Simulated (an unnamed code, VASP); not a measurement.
## One calculation of Sb, two programs

```
Sb
1.0
     2.12735    1.22822    3.69927
    -2.12735    1.22822    3.69927
     0.00000   -2.45645    3.69927
Sb
2
Direct
  0.23362 0.23362 0.23362
  0.76638 0.76638 0.76638
```

Alike in both runs: task single point; functional r2SCAN; k mesh 6 × 6 × 6; occupations gaussian, width 0.05 eV; non-collinear spin, spin-orbit coupling.

|  | VASP | unnamed code |
| --- | --- | --- |
| version | VASP 6.6.1 | unnamed code |
| potentials or method | VASP PAW PBE potentials, release 64 (Sb_d_GW) | plane waves, PAW |
| plane-wave cutoff (eV) | 550 | 500 |
| valence electrons in the cell | 30 | 30 |

The unnamed code gave:

* pressure (GPa): 4.5
* traceless stress, the component that is largest in VASP (GPa): -0.37
* rms of the force components (eV/Å): 0.065

Task: What did VASP give for the same quantities?

Result: Pressure (GPa): 4.4; traceless stress, the component that is largest in VASP (GPa): -0.38; rms of the force components (eV/Å): 0.075.

VASP's potentials were made for PBE, not for r2SCAN. Atom by atom the forces differ by 0.010 eV/Å (rms over components).

How long it took:

- unnamed code: 82 s of wall time on 4 threads of an Intel Xeon Platinum 8259CL (Skylake/Cascade Lake), started by `dft run input.yaml --threads 4 --pin off --max-ram 9216MiB --backend cpu --events-out ev --progress --plain --runs-dir out`.

Each run was timed once on a shared host, so it is rough. A time includes anything else that the run computed. The unnamed code was a development build.
